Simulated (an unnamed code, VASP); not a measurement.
Two plane-wave programs on PbS

File INCAR:

```
SYSTEM = PbS
PREC = Accurate
ENCUT = 520
EDIFF = 1E-8
ISMEAR = -1
SIGMA = 0.01
LREAL = .False.
LASPH = .True.
NELM = 80
ALGO = Normal
ISIF = 2
LWAVE = .False.
LCHARG = .False.
GGA = PS
LEFG = .True.
NBANDS = 28
```

The input KPOINTS:

```
Automatic mesh
0
Gamma
  7 7 3
  0 0 0
```

The input POSCAR:

```
PbS
1.0
    2.9405000000     -2.9000000000      0.0000000000
    2.9405000000      2.9000000000      0.0000000000
   -1.0800500000      0.0000000000     11.7092900000
Pb S
2 2
Direct
    0.7756000000      0.7756000000      0.6363800000
    0.2244000000      0.2244000000      0.3636200000
    0.2684000000      0.2684000000      0.5986000000
    0.7316000000      0.7316000000      0.4014000000
```

Input for the unnamed code:

```yaml
crystal:
  lattice:
    - [2.9405, -2.9, 0.0]
    - [2.9405, 2.9, 0.0]
    - [-1.08005, 0.0, 11.70929]
  atoms:
    - { symbol: Pb, position: [0.7756, 0.7756, 0.63638] }
    - { symbol: Pb, position: [0.2244, 0.2244, 0.36362] }
    - { symbol: S, position: [0.2684, 0.2684, 0.5986] }
    - { symbol: S, position: [0.7316, 0.7316, 0.4014] }
kpoints:
  mp_grid: { grid: [7, 7, 3] }
  band_path:
    path:
      - [0.0, 0.0, 0.0]
      - [-0.4952296494, 0.4952296494, 0.0]
      - [-0.5047703506, -0.4952296494, 0.0]
      - [-0.5, -0.5, 0.0]
      - [0.0, 0.0, 0.0]
      - [-0.5, -0.5, 0.5]
      - [-0.5160352562, -0.4839647438, 0.5]
      - [-0.4839647438, 0.4839647438, 0.5]
      - [0.0, 0.0, 0.5]
    npoints: 14
scf:
  occupations: { method: fermi_dirac, width: 0.01 }
hamiltonian:
  xc: pbesol
  pseudopotentials: { kind: paw }
output:
  forces: true
  stress: true
  eigenvalues: true
  efg: { contact_densities: true }
  populations: true
  bader: true
  dos: { projected: true, de: 0.2, e_range: [-14, 8] }
  write_density: true
  write_potential: true
  elf: true
  volumetric_format: npy
```

Alike in both runs: task electric field gradients; functional PBEsol; k mesh 7 × 7 × 3; occupations fermi-dirac, width 0.01 eV; no spin polarisation.

|  | VASP | unnamed code |
| --- | --- | --- |
| version | VASP 6.6.1 | unnamed code |
| potentials or method | VASP PAW PBE potentials, release 64 (Pb_d, S) | PAW with the unnamed code's default frozen-core files, scalar-relativistic |
| plane-wave cutoff (eV) | 520 | 420 |
| valence electrons in the cell | 40 | 40 |

VASP gave:

| Property | Result |
| --- | --- |
| gap on the k mesh at the Fermi level (eV) | 1.28 |
| rms of the force components (eV/Å) | 0.287 |
| size of Vzz on the site where it differs most (V/Å²) | 127.5 |

Problem. What did the unnamed code give for the same quantities?

Solution. gap on the k mesh at the Fermi level (eV): 1.28; rms of the force components (eV/Å): 0.287; size of Vzz on the site where it differs most (V/Å²): 119.3.

VASP's potentials were made for PBE, not for PBEsol. Atom by atom the forces differ by 0.001 eV/Å (rms over components). With one functional, cell and mesh, what is left measures potentials, basis and numerics. The unnamed code's warnings: xc potential rough in thin density.

Spin-orbit coupling is off throughout.

How long it took:

|  | unnamed code | VASP |
| --- | --- | --- |
| wall time | 62 s | not given |
| run on | 1 thread | 1 core |
| processor | Arm Neoverse V1 | Intel Xeon 8259CL |
| launch command | `dft run input.yaml --threads 1 --pin off --max-ram 6144MiB --backend cpu --events-out ev --progress --plain --runs-dir out` | `mpirun -np 1 vasp_std > vasp.out` |

Each time is that of a single run on a host shared with other jobs, which can slow it. A time includes anything else that the run computed. The unnamed code was a development build.
